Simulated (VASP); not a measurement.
# Zn4SO3 (Cmc2_1) in VASP: single point with PBEsol

Aim: the single point of Zn4SO3 with PBEsol.

All numbers are computed with VASP 6.6.1; they aren't measurements. Logs are shortened: lines on timing, memory, paths and dates and some standing lists are left out, and cuts for length are marked.

## Step 1: The cell of the first run

It takes space group Cmc2_1 (No. 36, orthorhombic). The conventional cell has a = 6.770 Å, b = 11.574 Å, c = 5.446 Å, α = 90.00°, β = 90.00°, γ = 90.00°. Zn (site symmetry m) has 2 O at 1.98 Å and 2 S at 2.25 to 2.29 Å within 2.6 Å. Within 2.6 Å of Zn (site symmetry 1) lie 3 O at 1.97 to 2.00 Å and 1 S at 2.26 Å. Within 2.7 Å of Zn (site symmetry m) lie 4 O at 2.02 to 2.04 Å. Within 3.0 Å of S (site symmetry m) lie 4 Zn at 2.25 to 2.29 Å. O (site symmetry 1) has 4 Zn at 1.97 to 2.03 Å within 2.6 Å. O (site symmetry m) has 4 Zn at 1.99 to 2.04 Å within 2.6 Å.

## Step 2: Single point, PBEsol

INCAR

```
SYSTEM = Zn4SO3
PREC = Accurate
ENCUT = 520
EDIFF = 1E-6
ISMEAR = 0
SIGMA = 0.02
LREAL = Auto
LASPH = .True.
NELM = 80
ALGO = Normal
ISIF = 2
LWAVE = .False.
LCHARG = .False.
GGA = PS
NBANDS = 86
```

KPOINTS

```
regular mesh
0
Gamma
  6 6 6
  0 0 0
```

POSCAR

```
Zn4SO3
1.0
    0.0000000000      0.0000000000     -5.4458928509
    3.3851293816      5.8632160791      0.0000000000
    3.3192663268     -5.8251900267      0.0000000000
Zn S O
8 2 6
Direct
    0.5515345455      0.1527482591      0.3054965182
    0.4807635366      0.1489412971      0.8511304527
    0.4854370392      0.6681799791      0.3363599582
    0.4807635366      0.7021891557      0.8511304527
    0.0515345455      0.3472517409      0.6945034818
   -0.0192364634      0.3510587029      0.1488695473
   -0.0145629608      0.8318200209      0.6636400418
   -0.0192364634      0.7978108443      0.1488695473
    0.6319837579      0.3433073459      0.6866146917
    0.1319837579      0.1566926541      0.3133853083
    0.6195637902      0.3447115690      0.1670946350
    0.6143500041      0.8334510464      0.6669020929
    0.6195637902      0.8223830660      0.1670946350
    0.1195637902      0.1552884310      0.8329053650
    0.1143500041      0.6665489536      0.3330979071
    0.1195637902      0.6776169340      0.8329053650
```

Potentials or basis: VASP PAW PBE potentials, release 64 (Zn, S, O).

Run with:

```sh
cat potpaw_PBE.64/Zn/POTCAR potpaw_PBE.64/S/POTCAR potpaw_PBE.64/O/POTCAR > POTCAR
mpirun -np 1 vasp_std > vasp.out
```

OUTCAR:

```text
SYSTEM = Zn4SO3
   PREC = Accurate
   ENCUT = 520
   EDIFF = 1E-6
   ISMEAR = 0
   LREAL = Auto
   LASPH = .True.
   NELM = 80
   ISIF = 2
   GGA = PS

 ion  position               nearest neighbor table
   1  0.552  0.153  0.305-  11 1.98  13 1.98   9 2.25  10 2.29
   2  0.481  0.149  0.851-  14 1.97  12 1.99  11 2.00   9 2.26   4 3.02
   3  0.485  0.668  0.336-  15 2.02  13 2.03  11 2.03  12 2.04
   4  0.481  0.702  0.851-  16 1.97  12 1.99  13 2.00   9 2.26   2 3.02
   5  0.052  0.347  0.695-  14 1.98  16 1.98  10 2.25   9 2.29
   6  0.981  0.351  0.149-  11 1.97  15 1.99  14 2.00  10 2.26   8 3.02
   7  0.985  0.832  0.664-  12 2.02  16 2.03  14 2.03  15 2.04
   8  0.981  0.798  0.149-  13 1.97  15 1.99  16 2.00  10 2.26   6 3.02
   9  0.632  0.343  0.687-   1 2.25   2 2.26   4 2.26   5 2.29
  10  0.132  0.157  0.313-   5 2.25   6 2.26   8 2.26   1 2.29
  11  0.620  0.345  0.167-   6 1.97   1 1.98   2 2.00   3 2.03
  12  0.614  0.833  0.667-   4 1.99   2 1.99   7 2.02   3 2.04
  13  0.620  0.822  0.167-   8 1.97   1 1.98   4 2.00   3 2.03
  14  0.120  0.155  0.833-   2 1.97   5 1.98   6 2.00   7 2.03
  15  0.114  0.667  0.333-   8 1.99   6 1.99   3 2.02   7 2.04
  16  0.120  0.678  0.833-   4 1.97   5 1.98   8 2.00   7 2.03

  LATTYP: Found a base centered orthorhombic cell.
 ALAT       =     6.7702587632
 B/A-ratio  =     1.7095842793
 C/A-ratio  =     0.8043847424

  Lattice vectors:

 A1 = (  -3.3192663268,   5.8251900267,   0.0000000000)
 A2 = (   6.7043957084,   0.0380260524,   0.0000000000)
 A3 = (   0.0000000000,   0.0000000000,  -5.4458928509)

Analysis of symmetry for initial positions (statically):
=====================================================================
 Subroutine PRICEL returns:
 Original cell was already a primitive cell.

 Routine SETGRP: Setting up the symmetry group for a
 base centered orthorhombic supercell.

 Subroutine GETGRP returns: Found  4 space group operations
 (whereof  2 operations were pure point group operations)
 out of a pool of  8 trial point group operations.

The static configuration has the point symmetry C_1h.
 The point group associated with its full space group is C_2v.

Analysis of symmetry for dynamics (positions and initial velocities):
=====================================================================
 Subroutine PRICEL returns:
 Original cell was already a primitive cell.

 Routine SETGRP: Setting up the symmetry group for a
 base centered orthorhombic supercell.

 Subroutine GETGRP returns: Found  4 space group operations
 (whereof  2 operations were pure point group operations)
 out of a pool of  8 trial point group operations.

The dynamic configuration has the point symmetry C_1h.
 The point group associated with its full space group is C_2v.

 Subroutine INISYM returns: Found  4 space group operations
 (whereof  2 operations are pure point group operations),
 and found     1 'primitive' translations

----------------------------------------------------------------------------------------

                                     Primitive cell

  volume of cell :     213.3733

  direct lattice vectors                    reciprocal lattice vectors
     0.000000000  0.000000000 -5.445892851     0.000000000  0.000000000 -0.183624619
     3.385129382  5.863216079  0.000000000     0.148675375  0.084717093  0.000000000
     3.319266327 -5.825190027  0.000000000     0.149645907 -0.086398105  0.000000000

  length of vectors
     5.445892851  6.770258763  6.704503546     0.183624619  0.171117950  0.172796210

  position of ions in fractional coordinates (direct lattice)
     0.551534545  0.152748259  0.305496518
     0.480763537  0.148941297  0.851130453
     0.485437039  0.668179979  0.336359958
     0.480763537  0.702189156  0.851130453
     0.051534545  0.347251741  0.694503482
     0.980763537  0.351058703  0.148869547
[... 8 lines left out ...]
     0.114350004  0.666548954  0.333097907
     0.119563790  0.677616934  0.832905365

  ion indices of the primitive-cell ions
   primitive index   ion index
                 1           1
                 2           2
                 3           3
                 4           4
                 5           5
                 6           6
[... 8 lines left out ...]
                15          15
                16          16

----------------------------------------------------------------------------------------

 KPOINTS: regular mesh

Automatic generation of k-mesh.
 Grid dimensions read from file:
 generate k-points for:    6    6    6

 Generating k-lattice:

  Cartesian coordinates                     Fractional coordinates (reciprocal lattice)
     0.000000000  0.000000000 -0.030604103     0.166666667  0.000000000  0.000000000
     0.024779229  0.014119515  0.000000000     0.000000000  0.166666667  0.000000000
     0.024940985 -0.014399684  0.000000000     0.000000000  0.000000000  0.166666667

  Length of vectors
     0.030604103  0.028519658  0.028799368

  Shift w.r.t. Gamma in fractional coordinates (k-lattice)
     0.000000000  0.000000000  0.000000000

 Subroutine IBZKPT returns following result:
 ===========================================

 Found     52 irreducible k-points:

 Following reciprocal coordinates:
            Coordinates               Weight
  0.000000  0.000000  0.000000      1.000000
  0.166667  0.000000  0.000000      2.000000
  0.333333  0.000000  0.000000      2.000000
  0.500000  0.000000  0.000000      1.000000
  0.000000  0.166667 -0.000000      4.000000
  0.166667  0.166667 -0.000000      8.000000
[... 16 lines left out ...]
  0.333333  0.166667  0.166667      8.000000
  0.500000  0.166667  0.166667      4.000000
 [... further k-points ...]
   k-points           NKPTS =     52   k-points in BZ     NKDIM =     52   number of bands    NBANDS=     86
   number of dos      NEDOS =    301   number of ions     NIONS =     16
   total plane-waves  NPLWV = 105000
   dimension x,y,z NGX =    42 NGY =   50 NGZ =   50
   dimension x,y,z NGXF=    84 NGYF=  100 NGZF=  100
   ions per type =               8   2   6
   NGX,Y,Z   is equivalent  to a cutoff of  12.82, 12.28, 12.40 a.u.
   NGXF,Y,Z  is equivalent  to a cutoff of  25.64, 24.56, 24.80 a.u.
 SYSTEM =  Zn4SO3
   PREC   = accura    normal or accurate (medium, high low for compatibility)
   ISTART =      0    job   : 0-new  1-cont  2-samecut
   ICHARG =      2    charge: 1-file 2-atom 10-const
   ISPIN  =      1    spin polarized calculation?
   LNONCOLLINEAR =      F non collinear calculations
   LSORBIT =      F    spin-orbit coupling
   LASPH  =      T    aspherical Exc in radial PAW
   ENCUT  =  520.0 eV  38.22 Ry    6.18 a.u.  10.13 12.59 12.47*2*pi/ulx,y,z
   NELM   =     80;   NELMIN=  2; NELMDL= -5     # of ELM steps
   EDIFF  = 0.1E-05   stopping-criterion for ELM
   LREAL  =      T    real-space projection
   EDIFFG = 0.1E-04   stopping-criterion for IOM
   NSW    =      0    number of steps for IOM
   IBRION =     -1    ionic relax: 0-MD 1-quasi-New 2-CG
   NFREE  =      0    steps in history (QN), initial steepest desc. (CG)
   ISIF   =      2    stress and relaxation
   ISYM   =      2    0-nonsym 1-usesym 2-fastsym
   POTIM  = 0.5000    time-step for ionic-motion
   TEBEG  =    0.0;   TEEND  =   0.0 temperature during run
   PSTRESS=    0.0 pullay stress
   NELECT =     144.0000    total number of electrons
   NUPDOWN=      -1.0000    fix difference up-down
   EMIN   =  10.00;   EMAX   =-10.00  energy-range for DOS
   EFERMI =   0.00;   METHOD = LEGACY
   ISMEAR =     0;   SIGMA  =   0.02  broadening in eV -4-tet -1-fermi 0-gaus
   EFERMI_NEDOS =   21; number of points for ismear=-14 and -15
   IALGO  =     38    algorithm
   IMIX   =      4    mixing-type and parameters
     AMIX     =   0.40;   BMIX     =  1.00
     AMIX_MAG =   1.60;   BMIX_MAG =  1.00
  volume/ion in A,a.u.               =      13.34        89.99
  Fermi-wavevector in a.u.,A,eV,Ry     =   1.435982  2.713612 28.055809  2.062044
  Thomas-Fermi vector in A             =   2.555220
   LORBIT       =      0    0 simple, 1 ext, 2 COOP (PROOUT), +10 PAW based schemes
   GGA     = PS    functional components
   LHFCALC =     F    Hartree Fock is set to
   AEXX    =    0.0000 exact exchange contribution
   IVDW    =     0    specifies the selected vdW correction
   LEPSILON=     F    determine dielectric tensor
   LRPA    =     F    only Hartree local field effects (RPA)
 non-spin polarized calculation
 Gauss-broadening in eV      SIGMA  =   0.02
  energy-cutoff  :      520.00
  volume of cell :      213.37
 maximum number of plane-waves:      5808
 NGX is ok and might be reduce to    42

 number of electron     144.0000060 magnetization

 Free energy of the ion-electron system (eV)
  ---------------------------------------------------
  ext. energy  EPLUGINS =         0.00000000
  ---------------------------------------------------
  free energy    TOTEN  =       -72.33804512 eV

  energy without entropy =      -72.33804512  energy(sigma->0) =      -72.33804512

 E-fermi :   1.9457     XC(G=0): -10.9463

 val. band max:        1.8578269925   @ k =   0.0000   0.0000   0.0000
 cond. band min:       2.5327488284   @ k =   0.0000   0.0000   0.0000
 fundamental gap:      0.6749218359
 Fermi energy:         1.9456672217

 k-point     1 :       0.0000    0.0000    0.0000
  band No.  band energies     occupation
      1     -16.2087      2.00000
      2     -15.7588      2.00000
      3     -15.7513      2.00000
      4     -15.6329      2.00000
      5     -15.6075      2.00000
      6     -15.5647      2.00000
[... 76 lines left out ...]
     83       8.6829      0.00000
     84       9.0302      0.00000

 k-point     2 :       0.1667    0.0000    0.0000
  band No.  band energies     occupation
      1     -16.1750      2.00000
      2     -15.7667      2.00000
      3     -15.7444      2.00000
      4     -15.6448      2.00000
      5     -15.6106      2.00000
      6     -15.5762      2.00000
[... 1903 lines left out ...]
     83       8.9741      0.00000
     84       9.3497      0.00000

 k-point    24 :       0.5000    0.1667    0.1667
  band No.  band energies     occupation
      1     -15.9077      2.00000
      2     -15.9077      2.00000
      3     -15.6945      2.00000
      4     -15.6945      2.00000
      5     -15.6490      2.00000
      6     -15.6490      2.00000
[... 76 lines left out ...]
     83       9.1362      0.00000
     84       9.1362      0.00000

 [... further k-points ...]

 [bands above 84 left out]

------------------------ aborting loop because EDIFF is reached ----------------------------------------

  FORCE on cell =-STRESS in cart. coord.  units (eV):
  Direction    XX          YY          ZZ          XY          YZ          ZX
  --------------------------------------------------------------------------------------
  -------------------------------------------------------------------------------------
  Total        0.8435603      0.8997376      0.8977173      0.0486509      0.0000000      0.0000000
  in kB        6.3341243      6.7559479      6.7407778      0.3653100      0.0000000      0.0000000
  external PRESSURE =       6.6102833 kB  Pullay stress =       0.0000000 kB

 VOLUME and BASIS-vectors are now :
 -----------------------------------------------------------------------------
  energy-cutoff  :      520.00
  volume of cell :      213.37
      direct lattice vectors                 reciprocal lattice vectors
     0.000000000  0.000000000 -5.445892851     0.000000000  0.000000000 -0.183624619
     3.385129382  5.863216079  0.000000000     0.148675375  0.084717093  0.000000000
     3.319266327 -5.825190027  0.000000000     0.149645907 -0.086398105  0.000000000

 POSITION                                       TOTAL-FORCE (eV/Angst)
 -----------------------------------------------------------------------------------
      1.53110     -0.88398     -3.00360         0.033985     -0.019621      0.013000
      3.32931     -4.08472     -2.61819         0.000664      0.026073     -0.009031
      3.37834      1.95832     -2.64364         0.004072     -0.002351      0.001743
      5.20213     -0.84091     -2.61819        -0.022248     -0.013611     -0.009031
      3.48073     -2.00960     -0.28065        -0.033985      0.019621      0.013000
      1.68252      1.19114     -5.34113        -0.000664     -0.026073     -0.009031
[... 8 lines left out ...]
      3.36200      1.96776     -0.62274         0.018089     -0.010444     -0.012019
      5.05846     -0.87882     -0.65113         0.004695      0.020547      0.008926
 -----------------------------------------------------------------------------------
    total drift:                                0.000021     -0.000034     -0.016372

  FREE ENERGIE OF THE ION-ELECTRON SYSTEM (eV)
  ---------------------------------------------------
  free  energy   TOTEN  =       -72.3380451159 eV

  energy  without entropy=      -72.3380451159  energy(sigma->0) =      -72.33804512
```

Wall time 70 min (1 thread of Oxide Virtual Turin-like, shared host); peak memory 0.67 GiB.

Results:

```
Free energy            : -72.3380 eV
Pressure               : 0.7 GPa
Largest force          : 0.041 eV/Å
Band gap on the k mesh : 0.67 eV
```

Forces on the atoms (eV/Å):
```
Zn   0.034 -0.020  0.013
Zn   0.001  0.026 -0.009
Zn   0.004 -0.002  0.002
Zn  -0.022 -0.014 -0.009
Zn  -0.034  0.020  0.013
Zn  -0.001 -0.026 -0.009
Zn  -0.004  0.002  0.002
Zn   0.022  0.014 -0.009
S    0.000  0.000 -0.003
S    0.000  0.000 -0.003
O    0.015  0.014  0.009
O   -0.018  0.010 -0.012
O   -0.005 -0.021  0.009
O   -0.015 -0.014  0.009
O    0.018 -0.010 -0.012
O    0.005  0.021  0.009
```

Caveat: semilocal functionals underestimate gaps, and a narrow one can read as zero; the PAW data sets were made with another functional, which shifts forces and pressure a little.
